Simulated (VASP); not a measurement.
# HC18O in VASP: a series of runs

The runs below take HC18O through single point, relaxation of the atoms, with PBE.

Program: VASP 6.6.1. These are calculated values, not measurements. Logs are shortened: lines on timing, memory, paths and dates and some standing lists are left out, and cuts for length are marked.

## (1) The cell of the first run

The cell holds a slab with vacuum, 20 atoms: a = 7.398 Å, b = 7.398 Å, c = 11.000 Å, α = 90.00°, β = 90.00°, γ = 120.00°.

## (2) Single point, PBE, collinear spin, zero start

File INCAR:

```
PREC = Accurate
ENCUT = 520
EDIFF = 1E-6
ISMEAR = 0
SIGMA = 0.02
LREAL = Auto
LASPH = T
NELM = 150
ALGO = Normal
ISIF = 2
LWAVE = F
LCHARG = F
ISPIN = 2
MAGMOM = 0 0 0 0 0 0 0 0 0 0 0 0 0 0 0 0 0 0 0 0
LORBIT = 11
GGA = PE
NBANDS = 60
```

File KPOINTS:

```
Automatic mesh
0
Gamma
  2 2 1
```

File POSCAR:

```
HC18O
1.0
    7.3980000000      0.0000000000      0.0000000000
   -3.6990000000      6.4068560000      0.0000000000
    0.0000000000      0.0000000000     11.0000000000
C O H
18 1 1
Direct
   -0.0174485319     -0.0075634601      0.0848922727
    0.2048585708      0.1033638028      0.0925590909
   -0.0175404539      0.3257977080      0.0829939091
    0.2049270758      0.4364835108      0.0828076364
   -0.0171339224      0.6590681919      0.0831732727
    0.2053180435      0.7699272467      0.0840094545
    0.3164046911     -0.0081433077      0.0900695455
    0.5384757652      0.1030702110      0.0839169091
    0.3159153020      0.3258081655      0.0848311818
    0.5382805612      0.4366552019      0.0832844545
    0.3162376691      0.6591368684      0.0823190000
    0.5385363588      0.7697377622      0.0826582727
    0.6493153947     -0.0078620465      0.0824111818
    0.8719774992      0.1034572964      0.0827052727
    0.6494198440      0.3255642081      0.0832530909
    0.8717719926      0.4367653963      0.0824833636
    0.6494945194      0.6590474329      0.0823049091
    0.8718681976      0.7702370710      0.0832022727
    0.2198536937      1.0174013588      0.2913040000
    0.3320242829      1.1335268032      0.3357303636
```

Potentials or basis: VASP PAW PBE potentials, release 64 (C, O, H).

Command:

```bash
> cat potpaw_PBE.64/C/POTCAR potpaw_PBE.64/O/POTCAR potpaw_PBE.64/H/POTCAR > POTCAR
> mpirun -np 1 vasp_std > vasp.out
```

OUTCAR:

```text
PREC = Accurate
   ENCUT = 520
   EDIFF = 1E-6
   ISMEAR = 0
   LREAL = Auto
   LASPH = T
   NELM = 150
   ISIF = 2
   ISPIN = 2
   LORBIT = 11
   GGA = PE

 ion  position               nearest neighbor table
   1  0.983  0.992  0.085-  14 1.42  18 1.42   2 1.43
   2  0.205  0.103  0.093-   1 1.43   9 1.43   7 1.43
   3  0.982  0.326  0.083-  16 1.42  14 1.42   4 1.43
   4  0.205  0.436  0.083-   9 1.42   3 1.43  11 1.43
   5  0.983  0.659  0.083-  18 1.42  16 1.42   6 1.43
   6  0.205  0.770  0.084-  11 1.42   7 1.42   5 1.43
[... 10 lines left out ...]
  17  0.649  0.659  0.082-  12 1.42  18 1.42  10 1.42
  18  0.872  0.770  0.083-   5 1.42   1 1.42  17 1.42
  19  0.220  0.017  0.291-  20 0.98
  20  0.332  0.134  0.336-  19 0.98

  LATTYP: Found a hexagonal cell.
 ALAT       =     7.3980000000
 C/A-ratio  =     1.4868883482

  Lattice vectors:

 A1 = (   7.3980000000,   0.0000000000,   0.0000000000)
 A2 = (  -3.6990000000,   6.4068560000,   0.0000000000)
 A3 = (   0.0000000000,   0.0000000000,  11.0000000000)

Analysis of symmetry for initial positions (statically):
=====================================================================
 Subroutine PRICEL returns:
 Original cell was already a primitive cell.

 Routine SETGRP: Setting up the symmetry group for a
 hexagonal supercell.

 Subroutine GETGRP returns: Found  1 space group operations
 (whereof  1 operations were pure point group operations)
 out of a pool of 24 trial point group operations.

The static configuration has the point symmetry C_1 .

Analysis of symmetry for dynamics (positions and initial velocities):
=====================================================================
 Subroutine PRICEL returns:
 Original cell was already a primitive cell.

 Routine SETGRP: Setting up the symmetry group for a
 hexagonal supercell.

 Subroutine GETGRP returns: Found  1 space group operations
 (whereof  1 operations were pure point group operations)
 out of a pool of 24 trial point group operations.

The dynamic configuration has the point symmetry C_1 .

Analysis of structural, dynamic, and magnetic symmetry:
=====================================================================
 Subroutine PRICEL returns:
 Original cell was already a primitive cell.

 Routine SETGRP: Setting up the symmetry group for a
 hexagonal supercell.

 Subroutine GETGRP returns: Found  1 space group operations
 (whereof  1 operations were pure point group operations)
 out of a pool of 24 trial point group operations.

The overall configuration has the point symmetry C_1 .

 Subroutine INISYM returns: Found  1 space group operations
 (whereof  1 operations are pure point group operations),
 and found     1 'primitive' translations

----------------------------------------------------------------------------------------

                                     Primitive cell

  volume of cell :     521.3771

  direct lattice vectors                    reciprocal lattice vectors
     7.398000000  0.000000000  0.000000000     0.135171668  0.078041398  0.000000000
    -3.699000000  6.406856000  0.000000000     0.000000000  0.156082796  0.000000000
     0.000000000  0.000000000 11.000000000     0.000000000  0.000000000  0.090909091

  length of vectors
     7.398000000  7.398000054 11.000000000     0.156082797  0.156082796  0.090909091

  position of ions in fractional coordinates (direct lattice)
     0.982551468  0.992436540  0.084892273
     0.204858571  0.103363803  0.092559091
     0.982459546  0.325797708  0.082993909
     0.204927076  0.436483511  0.082807636
     0.982866078  0.659068192  0.083173273
     0.205318044  0.769927247  0.084009454
[... 62 lines left out ...]
 Found      4 irreducible k-points:

 Following reciprocal coordinates:
            Coordinates               Weight
  0.000000  0.000000  0.000000      1.000000
  0.500000 -0.000000  0.000000      1.000000
  0.000000  0.500000  0.000000      1.000000
  0.500000  0.500000  0.000000      1.000000
   k-points           NKPTS =      4   k-points in BZ     NKDIM =      4   number of bands    NBANDS=     60
   number of dos      NEDOS =    301   number of ions     NIONS =     20
   total plane-waves  NPLWV = 263424
   dimension x,y,z NGX =    56 NGY =   56 NGZ =   84
   dimension x,y,z NGXF=   112 NGYF=  112 NGZF=  168
   ions per type =              18   1   1
   NGX,Y,Z   is equivalent  to a cutoff of  12.58, 12.58, 12.70 a.u.
   NGXF,Y,Z  is equivalent  to a cutoff of  25.17, 25.17, 25.39 a.u.
 SYSTEM =  unknown system
   PREC   = accura    normal or accurate (medium, high low for compatibility)
   ISTART =      0    job   : 0-new  1-cont  2-samecut
   ICHARG =      2    charge: 1-file 2-atom 10-const
   ISPIN  =      2    spin polarized calculation?
   LNONCOLLINEAR =      F non collinear calculations
   LSORBIT =      F    spin-orbit coupling
   LASPH  =      T    aspherical Exc in radial PAW
   ENCUT  =  520.0 eV  38.22 Ry    6.18 a.u.  13.76 13.76 20.45*2*pi/ulx,y,z
   NELM   =    150;   NELMIN=  2; NELMDL= -5     # of ELM steps
   EDIFF  = 0.1E-05   stopping-criterion for ELM
   LREAL  =      T    real-space projection
   EDIFFG = 0.1E-04   stopping-criterion for IOM
   NSW    =      0    number of steps for IOM
   IBRION =     -1    ionic relax: 0-MD 1-quasi-New 2-CG
   NFREE  =      0    steps in history (QN), initial steepest desc. (CG)
   ISIF   =      2    stress and relaxation
   ISYM   =      2    0-nonsym 1-usesym 2-fastsym
   POTIM  = 0.5000    time-step for ionic-motion
   TEBEG  =    0.0;   TEEND  =   0.0 temperature during run
   PSTRESS=    0.0 pullay stress
   NELECT =      79.0000    total number of electrons
   NUPDOWN=      -1.0000    fix difference up-down
   EMIN   =  10.00;   EMAX   =-10.00  energy-range for DOS
   EFERMI =   0.00;   METHOD = LEGACY
   ISMEAR =     0;   SIGMA  =   0.02  broadening in eV -4-tet -1-fermi 0-gaus
   EFERMI_NEDOS =   21; number of points for ismear=-14 and -15
   IALGO  =     38    algorithm
   IMIX   =      4    mixing-type and parameters
     AMIX     =   0.40;   BMIX     =  1.00
     AMIX_MAG =   1.60;   BMIX_MAG =  1.00
  volume/ion in A,a.u.               =      26.07       175.92
  Fermi-wavevector in a.u.,A,eV,Ry     =   0.872770  1.649296 10.363934  0.761728
  Thomas-Fermi vector in A             =   1.992066
   LORBIT       =     11    0 simple, 1 ext, 2 COOP (PROOUT), +10 PAW based schemes
   GGA     = PE    functional components
   LHFCALC =     F    Hartree Fock is set to
   AEXX    =    0.0000 exact exchange contribution
   IVDW    =     0    specifies the selected vdW correction
   LEPSILON=     F    determine dielectric tensor
   LRPA    =     F    only Hartree local field effects (RPA)
 spin polarized calculation
 Gauss-broadening in eV      SIGMA  =   0.02
  energy-cutoff  :      520.00
  volume of cell :      521.38
 maximum number of plane-waves:     14099
 NGX is ok and might be reduce to    56

 number of electron      78.9999999 magnetization       0.0000147

 number of electron      78.9999999 magnetization      -0.0000447

 Free energy of the ion-electron system (eV)
  ---------------------------------------------------
  ext. energy  EPLUGINS =         0.00000000
  ---------------------------------------------------
  free energy    TOTEN  =      -173.88096177 eV

  energy without entropy =     -173.87862487  energy(sigma->0) =     -173.87979332

 E-fermi :  -1.9701     XC(G=0):  -4.3168

 val. band max:       -1.9942950875   @ k =   0.5000  -0.0000   0.0000
 cond. band min:      -1.9504428866   @ k =   0.0000   0.0000   0.0000
 fundamental gap:      0.0438522009
 Fermi energy:        -1.9700605828

 spin component 1

 k-point     1 :       0.0000    0.0000    0.0000
  band No.  band energies     occupation
      1     -21.5007      1.00000
      2     -19.2963      1.00000
      3     -18.9431      1.00000
      4     -18.9278      1.00000
      5     -18.9172      1.00000
      6     -18.8993      1.00000
[... 205 lines left out ...]
     50       4.3205      0.00000
     51       4.4143      0.00000
 Fermi energy:        -1.9700605828

 spin component 2

 k-point     1 :       0.0000    0.0000    0.0000
  band No.  band energies     occupation
      1     -21.5007      1.00000
      2     -19.2963      1.00000
      3     -18.9431      1.00000
      4     -18.9279      1.00000
      5     -18.9172      1.00000
      6     -18.8993      1.00000
[... 205 lines left out ...]
     50       4.3205      0.00000
     51       4.4142      0.00000
 [bands above 51 left out]

------------------------ aborting loop because EDIFF is reached ----------------------------------------

  FORCE on cell =-STRESS in cart. coord.  units (eV):
  Direction    XX          YY          ZZ          XY          YZ          ZX
  --------------------------------------------------------------------------------------
  -------------------------------------------------------------------------------------
  Total       -0.0122390      0.1154665     -0.1892623      0.1760316      0.1042098     -0.0562158
  in kB       -0.0376103      0.3548252     -0.5815976      0.5409403      0.3202337     -0.1727495
  external PRESSURE =      -0.0881276 kB  Pullay stress =       0.0000000 kB

 VOLUME and BASIS-vectors are now :
 -----------------------------------------------------------------------------
  energy-cutoff  :      520.00
  volume of cell :      521.38
      direct lattice vectors                 reciprocal lattice vectors
     7.398000000  0.000000000  0.000000000     0.135171668  0.078041398  0.000000000
    -3.699000000  6.406856000  0.000000000     0.000000000  0.156082796  0.000000000
     0.000000000  0.000000000 11.000000000     0.000000000  0.000000000  0.090909091

 POSITION                                       TOTAL-FORCE (eV/Angst)
 -----------------------------------------------------------------------------------
      3.59789      6.35840      0.93381         0.002600      0.006005      0.007650
      1.13320      0.66224      1.01815         0.006104     -0.002444      0.009094
      6.06311      2.08734      0.91293         0.004310      0.002099      0.002136
     -0.09850      2.79649      0.91088         0.003069     -0.003011     -0.002182
      4.83335      4.22255      0.91491         0.006990      0.003435     -0.000392
     -1.32902      4.93281      0.92410        -0.006368     -0.002724     -0.003303
[... 12 lines left out ...]
      1.56211      0.11149      3.20434        -0.078215     -0.069055     -0.059981
      1.96240      0.85549      3.69303         0.040580      0.090669      0.062987
 -----------------------------------------------------------------------------------
    total drift:                               -0.025422     -0.000019      0.000012

  FREE ENERGIE OF THE ION-ELECTRON SYSTEM (eV)
  ---------------------------------------------------
  free  energy   TOTEN  =      -173.8809617661 eV

  energy  without entropy=     -173.8786248741  energy(sigma->0) =     -173.87979332

 total charge

# of ion       s       p       d       tot
------------------------------------------
    1        0.864   1.782   0.000   2.646
    2        0.865   1.750   0.000   2.615
    3        0.862   1.790   0.000   2.652
    4        0.865   1.778   0.000   2.642
    5        0.864   1.778   0.000   2.642
    6        0.864   1.782   0.000   2.646
[... 12 lines left out ...]
   19        1.585   3.392   0.000   4.978
   20        0.633   0.118   0.000   0.751
--------------------------------------------------
tot         17.767  35.531   0.000  53.297

 magnetization (x)

# of ion       s       p       d       tot
------------------------------------------
    1       -0.000  -0.000   0.000  -0.000
    2        0.000   0.000   0.000   0.000
    3        0.000   0.000   0.000   0.000
    4       -0.000  -0.000   0.000  -0.000
    5       -0.000  -0.000   0.000  -0.000
    6       -0.000  -0.000   0.000  -0.000
[... 12 lines left out ...]
   19        0.000   0.000   0.000   0.000
   20       -0.000   0.000   0.000   0.000
--------------------------------------------------
tot         -0.000   0.000   0.000   0.000
```

Wall time 11 min (1 thread of Intel Xeon Platinum 8259CL at 2.50GHz (Skylake/Cascade Lake), shared host); peak memory 0.82 GiB.

Results:

- Free energy: -173.8810 eV
- Largest force: 0.120 eV/Å
- Net moment: 0.00 μB per cell
- Valence electrons inside the program's atomic spheres: C 2.65, 2.62, 2.64 (each value once); O 4.98; H 0.75

Forces in eV/Å, atoms in the order of the input:
```
C    0.003  0.006  0.008
C    0.006 -0.002  0.009
C    0.004  0.002  0.002
C    0.003 -0.003 -0.002
C    0.007  0.003  0.000
C   -0.006 -0.003 -0.003
C    0.002  0.000 -0.005
C   -0.007  0.002 -0.003
C    0.010 -0.004  0.004
C   -0.003 -0.008  0.001
C    0.004 -0.005 -0.001
C    0.007 -0.002 -0.003
C    0.003 -0.003 -0.002
C    0.003 -0.006  0.001
C    0.000  0.001  0.000
C   -0.003  0.000  0.000
C   -0.002  0.002 -0.008
C    0.008 -0.002 -0.001
O   -0.078 -0.069 -0.060
H    0.041  0.091  0.063
```

Caveat: the k points lie up to 0.49 Å⁻¹ apart; there is no dipole correction, which matters where the two faces differ; no moment was typed at the start, so none could form.

## (3) Single point, PBE, collinear spin, zero start

Changes to INCAR since step 2:

```diff
@@ -2,3 +2,3 @@
 ENCUT = 520
-EDIFF = 1E-6
+EDIFF = 1E-7
 ISMEAR = 0
```

KPOINTS is that of step 2.

File POSCAR:

```
HC18O
1.0
    7.3980000000      0.0000000000      0.0000000000
   -3.6990000000      6.4068560000      0.0000000000
    0.0000000000      0.0000000000     11.0000000000
C O H
18 1 1
Direct
   -0.0184937105     -0.0092639822      0.0920870000
    0.2060076285      0.1029838973      0.1301372727
   -0.0160173221      0.3257747638      0.0862838182
    0.2068401613      0.4362050591      0.0848422727
   -0.0160106655      0.6581719645      0.0862733636
    0.2068515423      0.7706079238      0.0848208182
    0.3185867191     -0.0091731420      0.0926925455
    0.5388573834      0.1026277163      0.0844574545
    0.3185760524      0.3277195554      0.0927210909
    0.5388576257      0.4361802419      0.0844736364
    0.3176790130      0.6588222055      0.0798592727
    0.5398412350      0.7698971227      0.0790038182
    0.6508145928     -0.0081464294      0.0794791818
    0.8735806323      0.1027187126      0.0844002727
    0.6515481644      0.3257494784      0.0860222727
    0.8732296738      0.4365977634      0.0855953636
    0.6508140075      0.6589194450      0.0794845455
    0.8735840977      0.7708267518      0.0843979091
    0.1923871849      1.0960544454      0.2664175455
    0.3350222962      1.1693173688      0.2974600000
```

Potentials or basis: VASP PAW PBE potentials, release 64 (C, O, H).

Command:

```bash
> cat potpaw_PBE.64/C/POTCAR potpaw_PBE.64/O/POTCAR potpaw_PBE.64/H/POTCAR > POTCAR
> mpirun -np 1 vasp_std > vasp.out
```

Wall time 9.8 min (1 thread of Intel Xeon Platinum 8259CL at 2.50GHz (Skylake/Cascade Lake), shared host); peak memory 0.81 GiB.

Results (log left out):

```yaml
Free_energy: -174.4320 eV
Largest_force: 0.086 eV/Å
Net_moment: 0.00 μB per cell
Valence_electrons_inside_the_program's_atomic_spheres: C 2.63, 2.51, 2.65, 2.64, 2.66 (each value once); O 5.10; H 0.74
```

Forces on the atoms (eV/Å):
```
C    0.038  0.021  0.018
C   -0.003 -0.002 -0.086
C   -0.005 -0.001  0.005
C   -0.006  0.000  0.001
C   -0.003 -0.004  0.005
C   -0.004 -0.005  0.002
C   -0.018  0.010 -0.015
C   -0.008  0.012  0.004
C    0.000 -0.020 -0.017
C    0.005 -0.013  0.004
C   -0.004 -0.002 -0.011
C   -0.002 -0.001  0.002
C    0.008 -0.003 -0.008
C   -0.008  0.014  0.001
C   -0.002 -0.001 -0.002
C    0.001  0.000  0.009
C    0.002  0.007 -0.008
C    0.008 -0.013  0.000
O   -0.045 -0.024  0.051
H    0.045  0.025  0.045
```

Levels at points of the mesh, in eV from the Fermi level:
Spin up:
```csv
k point,band 37,band 38,band 39,band 40,band 41,band 42,band 43,band 44
"(0.00, 0.00, 0.00)",-2.16,-1.86,0.28,0.41,0.45,2.04,3.51,4.74
"(0.50, 0.00, 0.00)",-2.26,-2.04,-1.81,-0.16,2.17,2.75,2.85,3.00
"(0.00, 0.50, 0.00)",-2.23,-2.13,-1.74,-0.16,2.18,2.76,2.85,2.96
"(0.50, 0.50, 0.00)",-2.23,-2.13,-1.74,-0.16,2.18,2.76,2.85,2.96
```
Spin down:
```csv
k point,band 36,band 37,band 38,band 39,band 40,band 41,band 42,band 43,band 44,band 45
"(0.00, 0.00, 0.00)",-2.63,-2.16,-1.86,0.28,0.41,0.45,2.04,3.51,4.74,5.07
"(0.50, 0.00, 0.00)",-2.27,-2.26,-2.04,-1.81,-0.16,2.17,2.75,2.85,3.00,4.15
"(0.00, 0.50, 0.00)",-2.32,-2.23,-2.13,-1.74,-0.16,2.18,2.76,2.85,2.96,4.22
"(0.50, 0.50, 0.00)",-2.32,-2.23,-2.13,-1.74,-0.16,2.18,2.76,2.85,2.96,4.22
```

Caveat: the k points lie up to 0.49 Å⁻¹ apart; there is no dipole correction, which matters where the two faces differ; no moment was typed at the start, so none could form.

(Part 1 of 2 ends here.)
